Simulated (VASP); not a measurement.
Input of a VASP 6.6.1 run:

INCAR

```
SYSTEM = As3Se
ALGO = Normal
EDIFF = 1E-6
ENCUT = 500
GGA = PE
GGA_COMPAT = .FALSE.
ISIF = 2
ISMEAR = 0
LASPH = .TRUE.
LCHARG = .FALSE.
LREAL = .FALSE.
LWAVE = .FALSE.
NBANDS = 31
NELM = 120
PREC = Accurate
SIGMA = 0.2
```

The input KPOINTS:

```
k-points
0
G
  4 4 2
  0 0 0
```

Contents of POSCAR:

```
As3Se
1.0
    4.5912955019      0.0000000028      0.0000000000
   -2.2956477534      3.9761785395      0.0000000000
    0.0000000000      0.0000000000     12.8826309929
As Se
6 2
Direct
    0.3333333333      0.6666666667      0.5155948513
    0.6666666667      0.3333333333      0.4844051487
    0.3333333333      0.6666666667      0.7054021119
    0.6666666667      0.3333333333      0.2945978881
    0.6666666667      0.3333333333      0.7514075613
    0.3333333333      0.6666666667      0.2485924387
    0.6666666667      0.3333333333      0.9284445660
    0.3333333333      0.6666666667      0.0715554340
```

Potentials or basis: VASP PAW PBE potentials, release 64 (As, Se).

Command:

```bash
$ cat potpaw_PBE.64/As/POTCAR potpaw_PBE.64/Se/POTCAR > POTCAR
$ mpirun -np 1 vasp_std > vasp.out
```

Question: What does it give for the pressure?

Answer: 0.2 GPa.

Question: Estimate the largest force.

Answer: 0.078 eV/Å.

Forces on the atoms (eV/Å):
```
As   0.000  0.000 -0.011
As   0.000  0.000  0.011
As   0.000  0.000  0.078
As   0.000  0.000 -0.078
As   0.000  0.000 -0.066
As   0.000  0.000  0.066
Se   0.000  0.000  0.002
Se   0.000  0.000 -0.002
```

Caveat: the k points lie up to 0.40 Å⁻¹ apart, too coarse for converged energies and pressures of a metal.

Cost: the PBE single point behind this (8 atoms in its input) took 75 s (wall time) on one MPI rank of Intel Xeon (Emerald Rapids). The host was shared, so the time is rough.
